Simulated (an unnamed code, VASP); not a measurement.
# Two plane-wave programs on ZnS

The input POSCAR:

```
ZnS
1.0
   -3.8109987816      0.0000000000      0.0000000000
   -1.9054993908     -3.3004217586      0.0000000000
    0.0000000000      0.0000000000     13.9680000000
Zn S
4 4
Direct
    0.3333333333      0.3333333333      0.8066978093
    0.3333333333      0.3333333333      0.3603919674
    0.6666666667      0.6666666667      0.1372390464
    0.6666666667      0.6666666667      0.5835448883
    0.3333333333      0.3333333333      0.0859138746
    0.3333333333      0.3333333333      0.5322197165
    0.6666666667      0.6666666667      0.3090667955
    0.6666666667      0.6666666667      0.7553726375
```

The input INCAR.step1:

```
  PREC = Accurate
  ENCUT = 520
  ISMEAR = 0
  SIGMA = 0.05
  LREAL = False
  LASPH = True
  NELM = 80
  NBANDS = 46
  GGA = PE
  ALGO = Normal
  EDIFF = 1E-4
  LWAVE = True
  LCHARG = False
```

File INCAR.step2:

```
  PREC = Accurate
  ENCUT = 520
  EDIFF = 1E-6
  ISMEAR = 0
  SIGMA = 0.05
  LREAL = False
  LASPH = True
  NELM = 80
  ALGO = Normal
  ISIF = 2
  LWAVE = False
  LCHARG = True
  METAGGA = R2SCAN
  LMIXTAU = True
  LELF = True
  LVHAR = True
  NBANDS = 46
  ISTART = 1
```

Contents of KPOINTS:

```
regular mesh
0
Gamma
  7 7 2
```

Input for the unnamed code:

```yaml
crystal:
  lattice:
    - [-3.8109987816, 0.0, 0.0]
    - [-1.9054993908, -3.3004217586, 0.0]
    - [0.0, 0.0, 13.968]
  atoms:
    - { symbol: Zn, position: [0.3333333333, 0.3333333333, 0.8066978093] }
    - { symbol: Zn, position: [0.3333333333, 0.3333333333, 0.3603919674] }
    - { symbol: Zn, position: [0.6666666667, 0.6666666667, 0.1372390464] }
    - { symbol: Zn, position: [0.6666666667, 0.6666666667, 0.5835448883] }
    - { symbol: S, position: [0.3333333333, 0.3333333333, 0.0859138746] }
    - { symbol: S, position: [0.3333333333, 0.3333333333, 0.5322197165] }
    - { symbol: S, position: [0.6666666667, 0.6666666667, 0.3090667955] }
    - { symbol: S, position: [0.6666666667, 0.6666666667, 0.7553726375] }
basis:
  ecutwfc: 500
kpoints:
  mp_grid: { grid: [7, 7, 2] }
hamiltonian:
  xc: r2scan
scf:
  occupations: { method: gaussian, width: 0.05 }
output:
  forces: true
  stress: true
  eigenvalues: true
```

Alike in both runs: task single point; functional r2SCAN; k mesh 7 × 7 × 2; occupations gaussian, width 0.05 eV; no spin polarisation.

```csv
,VASP,unnamed code
version,VASP 6.6.1,unnamed code
potentials or method,"VASP PAW PBE potentials, release 64 (Zn, S)","scalar-relativistic, plane waves, PAW"
plane-wave cutoff (eV),520,500
valence electrons in the cell,72,72
```

VASP gave:

* gap on the k mesh at the Fermi level (eV): 0.09
* least direct gap on the mesh (eV): 0.09
* pressure (GPa): -0.9
* traceless stress, the component that is largest in VASP (GPa): -1.11
* rms of the force components (eV/Å): 0.267

What did the unnamed code give for the same quantities?

gap on the k mesh at the Fermi level (eV): 0.10; least direct gap on the mesh (eV): 0.10; pressure (GPa): -1.0; traceless stress, the component that is largest in VASP (GPa): -1.11; rms of the force components (eV/Å): 0.265.

VASP's potentials were made for PBE, not for r2SCAN. Atom by atom the forces differ by 0.007 eV/Å (rms over components). The functional is the same, so the differences come from potentials, cutoffs and numerics.

Run times:

- unnamed code: 7.3 s of wall time on 2 threads of an Intel Xeon 6975P-C (Granite Rapids), started by `dft run input.yaml --threads 2 --pin off --max-ram 5120MiB --backend cpu --events-out ev --progress --plain --runs-dir out`.

Each run was timed once on a host shared with other jobs, which can slow it. A run may also have computed things that aren't shown. The unnamed code was a development build.
